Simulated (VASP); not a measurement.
# NaI (Pmma) in VASP: relaxation of cell and atoms with PBE

Aim: the relaxation of cell and atoms of NaI with PBE.

All numbers are computed with VASP 6.6.1; they aren't measurements. Logs are shortened: lines on timing, memory, paths and dates and some standing lists are left out, and cuts for length are marked.

### Step 1. The cell of the first run

Symmetry: Pmma, No. 51, orthorhombic system. The conventional cell has a = 4.553 Å, b = 4.325 Å, c = 8.373 Å, α = 90.00°, β = 90.00°, γ = 90.00°. Na (site symmetry mm2) has 4 I at 3.14 Å within 4.1 Å. Within 4.1 Å of I (site symmetry mm2) lie 4 Na at 3.14 Å.

### Step 2. Relaxation of cell and atoms, PBE

Contents of INCAR:

```
SYSTEM = NaI
PREC     = Accurate       ! precision mode
ENCUT    = 600            ! plane-wave cutoff, eV
EDIFF    = 1E-7           ! SCF threshold, eV
ISMEAR   = 0              ! smearing method
SIGMA    = 0.02           ! smearing width, eV
LREAL    = .False.        ! projectors in reciprocal space
LASPH    = .True.         ! aspherical terms in the spheres
NELM     = 100            ! most SCF steps
ALGO     = Normal         ! electronic algorithm
ISIF     = 3              ! what is computed and relaxed
LWAVE    = .False.        ! write WAVECAR
LCHARG   = .False.        ! write CHGCAR
GGA      = PE             ! functional
IBRION   = 2              ! ionic algorithm
NSW      = 100            ! ionic steps
EDIFFG   = -0.01          ! ionic threshold
```

Contents of KPOINTS:

```
regular mesh
0
Gamma
  6 6 4
  0 0 0
```

Contents of POSCAR:

```
NaI
1.0
    4.5534461190      0.0000000000      0.0000000000
    0.0000000000      4.3254991146      0.0000000000
    0.0000000000      0.0000000000      8.3731747532
Na I
2 2
Direct
    0.2500000000      0.5000000000      0.2510573171
    0.7500000000      0.5000000000      0.7489426829
    0.2500000000      0.0000000000      0.7505836473
    0.7500000000      0.0000000000      0.2494163527
```

Potentials or basis: VASP PAW PBE potentials, release 64 (Na_pv, I).

Command:

```bash
$ cat potpaw_PBE.64/Na_pv/POTCAR potpaw_PBE.64/I/POTCAR > POTCAR
$ mpirun -np 1 vasp_std > vasp.out
```

OUTCAR:

```text
SYSTEM = NaI
   PREC = Accurate
   ENCUT = 600
   EDIFF = 1E-7
   ISMEAR = 0
   LREAL = .False.
   LASPH = .True.
   NELM = 100
   ISIF = 3
   GGA = PE
   IBRION = 2
   NSW = 100
   EDIFFG = -0.01

 ion  position               nearest neighbor table
   1  0.250  0.500  0.251-   4 3.14   4 3.14   4 3.14   4 3.14
   2  0.750  0.500  0.749-   3 3.14   3 3.14   3 3.14   3 3.14
   3  0.250  0.000  0.751-   2 3.14   2 3.14   2 3.14   2 3.14
   4  0.750  0.000  0.249-   1 3.14   1 3.14   1 3.14   1 3.14

  LATTYP: Found a simple orthorhombic cell.
 ALAT       =     4.3254991146
 B/A-ratio  =     1.0526984282
 C/A-ratio  =     1.9357707703

  Lattice vectors:

 A1 = (   0.0000000000,  -4.3254991146,   0.0000000000)
 A2 = (   4.5534461190,   0.0000000000,   0.0000000000)
 A3 = (   0.0000000000,   0.0000000000,   8.3731747532)

Analysis of symmetry for initial positions (statically):
=====================================================================
 Subroutine PRICEL returns:
 Original cell was already a primitive cell.

 Routine SETGRP: Setting up the symmetry group for a
 simple orthorhombic supercell.

 Subroutine GETGRP returns: Found  8 space group operations
 (whereof  4 operations were pure point group operations)
 out of a pool of  8 trial point group operations.

The static configuration has the point symmetry C_2h.
 The point group associated with its full space group is D_2h.

Analysis of symmetry for dynamics (positions and initial velocities):
=====================================================================
 Subroutine PRICEL returns:
 Original cell was already a primitive cell.

 Routine SETGRP: Setting up the symmetry group for a
 simple orthorhombic supercell.

 Subroutine GETGRP returns: Found  8 space group operations
 (whereof  4 operations were pure point group operations)
 out of a pool of  8 trial point group operations.

The dynamic configuration has the point symmetry C_2h.
 The point group associated with its full space group is D_2h.

 Subroutine INISYM returns: Found  8 space group operations
 (whereof  4 operations are pure point group operations),
 and found     1 'primitive' translations

----------------------------------------------------------------------------------------

                                     Primitive cell

  volume of cell :     164.9174

  direct lattice vectors                    reciprocal lattice vectors
     4.553446119  0.000000000  0.000000000     0.219613887  0.000000000  0.000000000
     0.000000000  4.325499115  0.000000000     0.000000000  0.231187193  0.000000000
     0.000000000  0.000000000  8.373174753     0.000000000  0.000000000  0.119429013

  length of vectors
     4.553446119  4.325499115  8.373174753     0.219613887  0.231187193  0.119429013

  position of ions in fractional coordinates (direct lattice)
     0.250000000  0.500000000  0.251057317
     0.750000000  0.500000000  0.748942683
     0.250000000  0.000000000  0.750583647
     0.750000000  0.000000000  0.249416353

  ion indices of the primitive-cell ions
   primitive index   ion index
                 1           1
                 2           2
                 3           3
                 4           4

----------------------------------------------------------------------------------------

 KPOINTS: regular mesh

Automatic generation of k-mesh.
 Grid dimensions read from file:
 generate k-points for:    6    6    4

 Generating k-lattice:

  Cartesian coordinates                     Fractional coordinates (reciprocal lattice)
     0.036602314  0.000000000  0.000000000     0.166666667  0.000000000  0.000000000
     0.000000000  0.038531199  0.000000000     0.000000000  0.166666667  0.000000000
     0.000000000  0.000000000  0.029857253     0.000000000  0.000000000  0.250000000

  Length of vectors
     0.036602314  0.038531199  0.029857253

  Shift w.r.t. Gamma in fractional coordinates (k-lattice)
     0.000000000  0.000000000  0.000000000

 Subroutine IBZKPT returns following result:
 ===========================================

 Found     48 irreducible k-points:

 Following reciprocal coordinates:
            Coordinates               Weight
  0.000000  0.000000  0.000000      1.000000
  0.166667  0.000000  0.000000      2.000000
  0.333333  0.000000  0.000000      2.000000
  0.500000  0.000000  0.000000      1.000000
  0.000000  0.166667  0.000000      2.000000
  0.166667  0.166667  0.000000      4.000000
[... 16 lines left out ...]
  0.333333  0.166667  0.250000      8.000000
  0.500000  0.166667  0.250000      4.000000
 [... further k-points ...]
   k-points           NKPTS =     48   k-points in BZ     NKDIM =     48   number of bands    NBANDS=     18
   number of dos      NEDOS =    301   number of ions     NIONS =      4
   total plane-waves  NPLWV =  90720
   dimension x,y,z NGX =    36 NGY =   36 NGZ =   70
   dimension x,y,z NGXF=    72 NGYF=   72 NGZF=  140
   ions per type =               2   2
   NGX,Y,Z   is equivalent  to a cutoff of  13.14, 13.84, 13.90 a.u.
   NGXF,Y,Z  is equivalent  to a cutoff of  26.29, 27.67, 27.80 a.u.
 SYSTEM =  NaI
   PREC   = accura    normal or accurate (medium, high low for compatibility)
   ISTART =      0    job   : 0-new  1-cont  2-samecut
   ICHARG =      2    charge: 1-file 2-atom 10-const
   ISPIN  =      1    spin polarized calculation?
   LNONCOLLINEAR =      F non collinear calculations
   LSORBIT =      F    spin-orbit coupling
   LASPH  =      T    aspherical Exc in radial PAW
   ENCUT  =  600.0 eV  44.10 Ry    6.64 a.u.   9.09  8.64 16.72*2*pi/ulx,y,z
   NELM   =    100;   NELMIN=  2; NELMDL= -5     # of ELM steps
   EDIFF  = 0.1E-06   stopping-criterion for ELM
   LREAL  =      F    real-space projection
   EDIFFG = -.1E-01   stopping-criterion for IOM
   NSW    =    100    number of steps for IOM
   IBRION =      2    ionic relax: 0-MD 1-quasi-New 2-CG
   NFREE  =      1    steps in history (QN), initial steepest desc. (CG)
   ISIF   =      3    stress and relaxation
   ISYM   =      2    0-nonsym 1-usesym 2-fastsym
   POTIM  = 0.5000    time-step for ionic-motion
   TEBEG  =    0.0;   TEEND  =   0.0 temperature during run
   PSTRESS=    0.0 pullay stress
   NELECT =      28.0000    total number of electrons
   NUPDOWN=      -1.0000    fix difference up-down
   EMIN   =  10.00;   EMAX   =-10.00  energy-range for DOS
   EFERMI =   0.00;   METHOD = LEGACY
   ISMEAR =     0;   SIGMA  =   0.02  broadening in eV -4-tet -1-fermi 0-gaus
   EFERMI_NEDOS =   21; number of points for ismear=-14 and -15
   IALGO  =     38    algorithm
   IMIX   =      4    mixing-type and parameters
     AMIX     =   0.40;   BMIX     =  1.00
     AMIX_MAG =   1.60;   BMIX_MAG =  1.00
  volume/ion in A,a.u.               =      41.23       278.23
  Fermi-wavevector in a.u.,A,eV,Ry     =   0.906509  1.713053 11.180697  0.821758
  Thomas-Fermi vector in A             =   2.030205
   LORBIT       =      0    0 simple, 1 ext, 2 COOP (PROOUT), +10 PAW based schemes
   GGA     = PE    functional components
   LHFCALC =     F    Hartree Fock is set to
   AEXX    =    0.0000 exact exchange contribution
   IVDW    =     0    specifies the selected vdW correction
   LEPSILON=     F    determine dielectric tensor
   LRPA    =     F    only Hartree local field effects (RPA)
 conjugate gradient relaxation of ions
 non-spin polarized calculation
 Gauss-broadening in eV      SIGMA  =   0.02
  energy-cutoff  :      600.00
  volume of cell :      164.92
 maximum number of plane-waves:      5530
   NGX = 19   NGY = 17   NGZ = 33

 number of electron      28.0000006 magnetization

 Free energy of the ion-electron system (eV)
  ---------------------------------------------------
  ext. energy  EPLUGINS =         0.00000000
  ---------------------------------------------------
  free energy    TOTEN  =       -10.31341051 eV

  energy without entropy =      -10.31341051  energy(sigma->0) =      -10.31341051

 E-fermi :   0.0392     XC(G=0):  -6.8246

 val. band max:       -0.0422440899   @ k =   0.0000   0.5000   0.0000
 cond. band min:       2.9132256618   @ k =   0.0000   0.0000   0.0000
 fundamental gap:      2.9554697517
 Fermi energy:         0.0392125466

 k-point     1 :       0.0000    0.0000    0.0000
  band No.  band energies     occupation
      1     -23.0731      2.00000
      2     -23.0717      2.00000
      3     -23.0201      2.00000
      4     -23.0200      2.00000
      5     -23.0196      2.00000
      6     -23.0193      2.00000
[... 10 lines left out ...]
     17       6.1303      0.00000
     18       6.3000      0.00000

 k-point     2 :       0.1667    0.0000    0.0000
  band No.  band energies     occupation
      1     -23.0729      2.00000
      2     -23.0718      2.00000
      3     -23.0205      2.00000
      4     -23.0202      2.00000
      5     -23.0200      2.00000
      6     -23.0199      2.00000
[... 10 lines left out ...]
     17       6.4208      0.00000
     18       6.4732      0.00000

 k-point     3 :       0.3333    0.0000    0.0000
  band No.  band energies     occupation
      1     -23.0726      2.00000
      2     -23.0719      2.00000
      3     -23.0221      2.00000
      4     -23.0220      2.00000
      5     -23.0196      2.00000
      6     -23.0196      2.00000
[... 10 lines left out ...]
     17       6.0907      0.00000
     18       6.0969      0.00000

 k-point     4 :       0.5000    0.0000    0.0000
  band No.  band energies     occupation
      1     -23.0722      2.00000
      2     -23.0722      2.00000
      3     -23.0229      2.00000
      4     -23.0229      2.00000
      5     -23.0194      2.00000
      6     -23.0194      2.00000
[... 375 lines left out ...]
      4     -23.0211      2.00000
      5     -23.0201      2.00000
      6     -23.0199      2.00000
[... 10 lines left out ...]
     17       5.9700      0.00000
     18       6.7503      0.00000

 k-point    23 :       0.3333    0.1667    0.2500
  band No.  band energies     occupation
      1     -23.0724      2.00000
      2     -23.0719      2.00000
      3     -23.0218      2.00000
      4     -23.0217      2.00000
      5     -23.0208      2.00000
      6     -23.0208      2.00000
[... 10 lines left out ...]
     17       6.0124      0.00000
     18       6.0334      0.00000

 k-point    24 :       0.5000    0.1667    0.2500
  band No.  band energies     occupation
      1     -23.0721      2.00000
      2     -23.0721      2.00000
      3     -23.0226      2.00000
      4     -23.0226      2.00000
      5     -23.0206      2.00000
      6     -23.0206      2.00000
[... 10 lines left out ...]
     17       5.7582      0.00000
     18       5.7582      0.00000

 [... further k-points ...]

------------------------ aborting loop because EDIFF is reached ----------------------------------------

  FORCE on cell =-STRESS in cart. coord.  units (eV):
  Direction    XX          YY          ZZ          XY          YZ          ZX
  --------------------------------------------------------------------------------------
  -------------------------------------------------------------------------------------
  Total        0.0119527      0.0276017      0.0005564      0.0000000      0.0000000     -0.0000000
  in kB        0.1161208      0.2681509      0.0054050      0.0000000      0.0000000     -0.0000000
  external PRESSURE =       0.1298922 kB  Pullay stress =       0.0000000 kB

 VOLUME and BASIS-vectors are now :
 -----------------------------------------------------------------------------
  energy-cutoff  :      600.00
  volume of cell :      164.92
      direct lattice vectors                 reciprocal lattice vectors
     4.553446119  0.000000000  0.000000000     0.219613887  0.000000000  0.000000000
     0.000000000  4.325499115  0.000000000     0.000000000  0.231187193  0.000000000
     0.000000000  0.000000000  8.373174753     0.000000000  0.000000000  0.119429013

 POSITION                                       TOTAL-FORCE (eV/Angst)
 -----------------------------------------------------------------------------------
      1.13836      2.16275      2.10215         0.000000      0.000000     -0.004941
      3.41508      2.16275      6.27103        -0.000000      0.000000      0.004941
      1.13836      0.00000      6.28477        -0.000000      0.000000     -0.007144
      3.41508      0.00000      2.08841        -0.000000      0.000000      0.007144
 -----------------------------------------------------------------------------------
    total drift:                                0.000000      0.000000      0.000000

  FREE ENERGIE OF THE ION-ELECTRON SYSTEM (eV)
  ---------------------------------------------------
  free  energy   TOTEN  =       -10.3134105096 eV

  energy  without entropy=      -10.3134105096  energy(sigma->0) =      -10.31341051

 reached required accuracy - stopping structural energy minimisation
```

Run time: 86 s. Hardware: 1 thread of Intel Xeon 6975P-C (Granite Rapids), shared host; peak memory 0.37 GiB.

Results:

* Free energy: -10.3134 eV
* Pressure after relaxing: 0.0 GPa
* Largest force after relaxing: 0.007 eV/Å
* Band gap on the k mesh: 2.96 eV

Forces in eV/Å, atoms in the order of the input:
```
Na   0.000  0.000 -0.005
Na   0.000  0.000  0.005
I    0.000  0.000 -0.007
I    0.000  0.000  0.007
```

Final structure:
```yaml
crystal:
  lattice:
    - [4.55345, 0.00000, 0.00000]
    - [0.00000, 4.32550, 0.00000]
    - [0.00000, 0.00000, 8.37317]
  atoms:
    - { symbol: Na, position: [0.25000, 0.50000, 0.25106] }
    - { symbol: Na, position: [0.75000, 0.50000, 0.74894] }
    - { symbol: I, position: [0.25000, 0.00000, 0.75058] }
    - { symbol: I, position: [0.75000, 0.00000, 0.24942] }
```

Levels at points of the mesh, in eV from the valence-band top:
```tsv
k point	band 11	band 12	band 13	band 14	band 15	band 16	band 17	band 18
(0.00, 0.00, 0.00)	-0.49	-0.40	-0.23	-0.21	2.96	4.43	6.17	6.34
(0.50, 0.00, 0.00)	-0.79	-0.79	-0.22	-0.22	5.45	5.45	5.87	5.87
(0.00, 0.50, 0.00)	-1.18	-0.54	-0.33	0.00	4.14	5.30	5.87	6.13
(0.50, 0.50, 0.00)	-1.57	-1.57	-0.47	-0.47	4.27	4.27	5.80	5.80
(0.00, 0.00, 0.50)	-0.61	-0.61	-0.32	-0.32	3.89	3.90	6.00	6.01
(0.50, 0.00, 0.50)	-0.60	-0.60	-0.22	-0.22	4.67	4.67	6.52	6.52
(0.00, 0.50, 0.50)	-0.66	-0.65	-0.44	-0.44	4.94	4.97	5.95	5.96
(0.50, 0.50, 0.50)	-1.65	-1.65	-0.32	-0.32	4.01	4.01	6.36	6.36
```

Caveat: the relaxation stopped at its first step, so nothing moved; spin-orbit coupling is left out, which moves the levels of the heavy elements.
